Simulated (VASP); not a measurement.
# InSb: single point with r2SCAN

**Measured values to compare with.**

“Electronic Structure and Epitaxy of CdTe Shells on InSb Nanowires”, 2021, arxiv:2111.05126 quotes, for a bulk crystal of InSb: band gap 0.24 eV.

The system is InSb.

```
In Sb
1.0
     0.00000    3.27758    3.27758
     3.27758    0.00000    3.27758
     3.27758    3.27758    0.00000
In Sb
1 1
Direct
  0.00000 0.00000 0.00000
  0.75000 0.75000 0.75000
```

```json
{
 "Program": "VASP 6.6.1",
 "Task": "single point",
 "Functional": "r2SCAN",
 "Potentials or basis": "VASP PAW PBE potentials, release 64 (In_d, Sb)",
 "Cutoff": "520 eV",
 "k mesh": "10 × 10 × 10",
 "Occupations": "gaussian, width 0.01 eV",
 "Spin": "no spin polarisation"
}
```

```json
{
 "Pressure": "0.0 GPa",
 "Band gap on the k mesh": "0.02 eV"
}
```

Levels at points of the mesh, in eV from the valence-band top:
| k point | band 5 | band 6 | band 7 | band 8 | band 9 | band 10 | band 11 | band 12 | band 13 | band 14 |
| --- | --- | --- | --- | --- | --- | --- | --- | --- | --- | --- |
| (0.00, 0.00, 0.00) | -14.93 | -10.90 | 0.00 | 0.00 | 0.00 | 0.02 | 3.22 | 3.22 | 3.22 | 6.15 |
| (0.50, 0.00, 0.00) | -14.93 | -9.54 | -5.61 | -0.99 | -0.99 | 0.77 | 4.09 | 4.09 | 6.48 | 8.66 |
| (0.50, 0.50, 0.00) | -14.92 | -8.93 | -5.92 | -2.24 | -2.24 | 1.57 | 1.63 | 8.52 | 8.52 | 9.20 |

Wall time 70 s on 1 thread of Intel(R) Xeon(R) 6975P-C (Granite Rapids), on a shared host, peak memory 0.24 GiB.

A measured gap of InSb is 0.24 eV (quoted in “Electronic Structure and Epitaxy of CdTe Shells on InSb Nanowires”, 2021, arxiv:2111.05126); the calculated 0.02 eV misses it by -0.22 eV. Spin-orbit coupling on In, Sb is left out. The value is that of r2SCAN, without temperature or zero-point motion.

Caveat: semilocal functionals underestimate gaps, and a narrow one can read as zero; the PAW data sets were made with another functional, which shifts forces and pressure a little; spin-orbit coupling is left out, which moves the levels of the heavy elements.
